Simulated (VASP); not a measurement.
# Pd: single point with r2SCAN+rVV10

Crystal: Pd.

```xyz
1
Lattice="0.0000 1.9400 1.9400 1.9400 0.0000 1.9400 1.9400 1.9400 0.0000" Properties=species:S:1:pos:R:3 pbc="T T T"
Pd    0.0000    0.0000    0.0000
```

```json
{"Program": "VASP 6.6.1", "Task": "single point", "Functional": "r2SCAN", "Dispersion": "rVV10", "Potentials or basis": "VASP PAW PBE potentials, release 64 (Pd)", "Cutoff": "550 eV", "k mesh": "8 × 8 × 8", "Occupations": "gaussian, width 0.1 eV", "Spin": "no spin polarisation", "Dipole correction": "no", "Further INCAR settings": "ALGO = Normal; EDIFF = 1e-06; NBANDS = 11"}
```

```
Pressure               : 3.6 GPa
Band gap on the k mesh : zero (bands 5 and 6 overlap by 1.71 eV)
```

Levels at points of the mesh, in eV from the Fermi level:
| k point | band 3 | band 4 | band 5 | band 6 | band 7 | band 8 |
| --- | --- | --- | --- | --- | --- | --- |
| (0.00, 0.00, 0.00) | -3.05 | -3.05 | -1.40 | -1.40 | 17.90 | 22.41 |
| (0.50, 0.00, 0.00) | -3.12 | -0.11 | -0.11 | 1.12 | 7.70 | 17.27 |
| (0.50, 0.50, 0.00) | -0.16 | 0.25 | 0.25 | 3.53 | 11.31 | 13.85 |

It took 54 s on 1 thread of Intel Xeon 8481C, on a shared host, peak memory 0.21 GiB.

Caveat: the cell stands under pressure; the PAW data sets were made with another functional, which shifts forces and pressure a little.
